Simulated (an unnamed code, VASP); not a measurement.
Nb in VASP and in the unnamed code

The input INCAR:

```
ALGO = Normal
EDIFF = 1E-6
ENCUT = 500
GGA = CA
GGA_COMPAT = False
ISIF = 2
ISMEAR = 0
LASPH = True
LCHARG = False
LREAL = False
LWAVE = False
NBANDS = 12
NELM = 120
PREC = Accurate
SIGMA = 0.1
```

The input KPOINTS:

```
k-points
0
Gamma
  8 8 8
```

POSCAR

```
Nb
1.0
   -1.6350000000      1.6350000000      1.6350000000
    1.6350000000     -1.6350000000      1.6350000000
    1.6350000000      1.6350000000     -1.6350000000
Nb
1
Direct
    0.0000000000      0.0000000000      0.0000000000
```

Input for the unnamed code:

```yaml
crystal:
  lattice:
    - [-1.635, 1.635, 1.635]
    - [1.635, -1.635, 1.635]
    - [1.635, 1.635, -1.635]
  atoms:
    - { symbol: Nb, position: [0.0, 0.0, 0.0] }
basis:
  ecutwfc: 420
kpoints:
  mp_grid: { grid: [8, 8, 8] }
hamiltonian:
  xc: lda
  pseudopotentials: { kind: paw, paw: { folder: soft_1 } }
scf:
  occupations: { method: gaussian, width: 0.1 }
output:
  forces: true
  stress: true
  eigenvalues: true
```

Alike in both runs: task single point; functional LDA; k mesh 8 × 8 × 8; occupations gaussian, width 0.1 eV; no spin polarisation.

|  | VASP | unnamed code |
| --- | --- | --- |
| version | VASP 6.6.1 | unnamed code |
| potentials or method | VASP PAW LDA potentials, release 64 (Nb_sv), cutoff 500 eV | scalar-relativistic, plane waves, PAW |
| valence electrons in the cell | 13 | 13 |

```csv
,VASP,unnamed code,unnamed code less VASP
gap on the k mesh at the Fermi level (eV),none,none,-
pressure (GPa),-3.2,-3.0,+0.19
```

LDA's correlation is that of Perdew and Zunger in VASP and of Perdew and Wang (1992) in the unnamed code. A gap of «none» marks a metal or a gap that the smearing closes.

Time and hardware:

|  | VASP | unnamed code |
| --- | --- | --- |
| wall time | not given | 0.2 s |
| run on | 1 core | 4 threads |
| processor | Intel Xeon 8259CL | Intel Xeon 6975P-C (Granite Rapids) |
| launch command | `mpirun -np 1 vasp_std > vasp.out` | `dft run input.yaml --threads 4 --pin off --max-ram 10240MiB --backend cpu --events-out ev --progress --plain --runs-dir out` |

Each time is that of a single run on a host shared with other jobs, which can slow it. A time includes anything else that the run computed. The unnamed code was a development build. These times show the scale of the cost.
